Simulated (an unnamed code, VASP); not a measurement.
**Two plane-wave programs on GaP**

```
Ga P
1.0
     0.00000    2.67089    2.67089
     2.67089    0.00000    2.67089
     2.67089    2.67089    0.00000
Ga P
1 1
Direct
  0.00000 0.00000 0.00000
  0.25000 0.25000 0.25000
```

Change from the starting cell: hydrostatic strain -2.0%.

Alike in both runs: task single point; functional HSE06; k mesh 6 × 6 × 6; no spin polarisation.

|  | VASP | unnamed code |
| --- | --- | --- |
| version | VASP 6.6.1 | unnamed code |
| potentials or method | VASP PAW PBE potentials, release 64 (Ga_d, P) | plane waves, PAW |
| plane-wave cutoff (eV) | 520 | 420 |
| occupations | gaussian, width 0.01 eV | fixed |
| valence electrons in the cell | 18 | 18 |

|  | VASP | unnamed code | unnamed code less VASP |
| --- | --- | --- | --- |
| gap on the k mesh at the Fermi level (eV) | 2.16 | 2.16 | -0.004 |
| pressure (GPa) | 6.7 | 7.0 | +0.25 |

The unnamed code's warnings: stress exchange threshold loose, stress scf threshold loose.

Run times:

|  | VASP | unnamed code |
| --- | --- | --- |
| wall time | not given | 49 s |
| run on | 1 core | 2 threads |
| processor | Intel Xeon 8259CL | AMD EPYC 7R13 (Zen 3) |
| GPUs | none | 1 NVIDIA H100 GPU |
| launch command | `mpirun -np 1 vasp_std > vasp.out` | not recorded |

Each time is that of a single run on a shared host, so it is rough. A run may also have computed things that aren't shown. The unnamed code was a development build.
